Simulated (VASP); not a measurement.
**GaP: elastic constants with PBE**

The system is GaP.

```
Ga P
1.0
     0.00000    2.75298    2.75298
     2.75298    0.00000    2.75298
     2.75298    2.75298    0.00000
Ga P
1 1
Cartesian
  0.0000 0.0000 0.0000
  1.3765 1.3765 1.3765
```

| Item | Value |
| --- | --- |
| Program | VASP 6.6.1 |
| Task | elastic constants |
| Functional | PBE |
| Potentials or basis | VASP PAW PBE potentials, release 64 (Ga_d, P) |
| Cutoff | 500 eV |
| k mesh | 8 × 8 × 8 |
| Occupations | gaussian, width 0.01 eV |
| Spin | no spin polarisation |
| Dipole correction | no |
| Ions in elastic constants | relaxed |
| Further INCAR settings | ALGO = Normal; EDIFF = 1e-08; NBANDS = 16; IBRION = 6; POTIM = 0.015; NSW = 1; ISIF = 3 |

| Item | Value |
| --- | --- |
| Elastic constants C11, C12, C44 | 125, 52, 65 GPa |
| Voigt bulk modulus | 77 GPa |
| Highest phonon frequency at Γ, LO-TO splitting left out | 344 cm⁻¹ |

Phonon frequencies in cm⁻¹ (negative: imaginary):
| q point | frequencies |
| --- | --- |
| (0.000, 0.000, 0.000) | 0 0 0 344 344 344 |

Elastic tensor in Voigt notation (GPa, in the Cartesian axes of the cell as first typed):
```
125  52  52   0   0   0
 52 125  52   0   0   0
 52  52 125   0   0   0
  0   0   0  65   0   0
  0   0   0   0  65   0
  0   0   0   0   0  65
```

Clamped-ion elastic tensor (GPa):
```
125  52  52   0   0   0
 52 125  52   0   0   0
 52  52 125   0   0   0
  0   0   0  83   0   0
  0   0   0   0  83   0
  0   0   0   0   0  83
```

Wall time 6.7 min on 1 thread of Intel Xeon 8481C, on a shared host, peak memory 0.29 GiB.
